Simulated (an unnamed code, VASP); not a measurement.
## One calculation of Si2W, two programs

The input INCAR:

```
SYSTEM = Si2W
ALGO = Normal
EDIFF = 1E-7
EDIFFG = -0.01
ENCUT = 600
GGA = PS
IBRION = 2
ISIF = 3
ISMEAR = -1
LASPH = .True.
LCHARG = .False.
LREAL = .False.
LWAVE = .False.
NELM = 80
NSW = 80
PREC = Accurate
SIGMA = 0.05
```

Contents of KPOINTS:

```
k-points
0
Gamma
  12 12 12
  0 0 0
```

POSCAR

```
Si2W
1.0
   -1.6069000000      1.6069000000      3.9149500000
    1.6069000000     -1.6069000000      3.9149500000
    1.6069000000      1.6069000000     -3.9149500000
W Si
1 2
Direct
    0.0000000000      0.0000000000      0.0000000000
    0.6653000000      0.6653000000      0.0000000000
    0.3347000000      0.3347000000      0.0000000000
```

File input.yaml:

```yaml
crystal:
  lattice:
    - [-1.6069, 1.6069, 3.91495]
    - [1.6069, -1.6069, 3.91495]
    - [1.6069, 1.6069, -3.91495]
  atoms:
    - { symbol: W, position: [0.0, 0.0, 0.0] }
    - { symbol: Si, position: [0.6653, 0.6653, 0.0] }
    - { symbol: Si, position: [0.3347, 0.3347, 0.0] }
kpoints:
  mp_grid: { grid: [12, 12, 12] }
scf:
  occupations: { method: fermi_dirac, width: 0.05 }
hamiltonian:
  xc: pbesol
  pseudopotentials: { kind: all_electron, lapw: { basis_error: 0.002 } }
output:
  forces: true
  stress: true
relax:
  f_tol: 0.01
  max_steps: 60
  cell: {}
```

Alike in both runs: task relaxation of cell and atoms; functional PBEsol; k mesh 12 × 12 × 12; occupations fermi-dirac, width 0.05 eV; no spin polarisation.

|  | VASP | unnamed code |
| --- | --- | --- |
| version | VASP 6.6.1 | unnamed code |
| potentials or method | VASP PAW PBE potentials, release 64 (W_sv, Si), cutoff 600 eV | all-electron LAPW, scalar-relativistic |

VASP gave:

* relaxed volume (Å³/atom): 13.38
* relaxed length of the cell vector where the two differ most in proportion (Å): 4.520

Task: What did the unnamed code give for the same quantities?

Result: Relaxed volume (Å³/atom): 13.36; relaxed length of the cell vector where the two differ most in proportion (Å): 4.517.

VASP's potentials were made for PBE, not for PBEsol. The unnamed code ran all-electron here, and VASP with PAW potentials.

Spin-orbit coupling is off throughout.

Cost of the runs:

|  | VASP | unnamed code |
| --- | --- | --- |
| wall time | not given | 75 s |
| run on | 1 core | 2 threads |
| processor | Intel Xeon Platinum 8259CL (Skylake/Cascade Lake) | Arm Neoverse V2 |
| launch command | `mpirun -np 1 vasp_std > vasp.out` | `dft run input.yaml --threads 2 --pin off --max-ram 8192MiB --backend cpu --events-out ev --progress --plain --runs-dir out` |

Each time is that of a single run on a host shared with other jobs, which can slow it. The unnamed code's time covers its whole relaxation, of 5 steps. The unnamed code was a development build. These times show the scale of the cost.
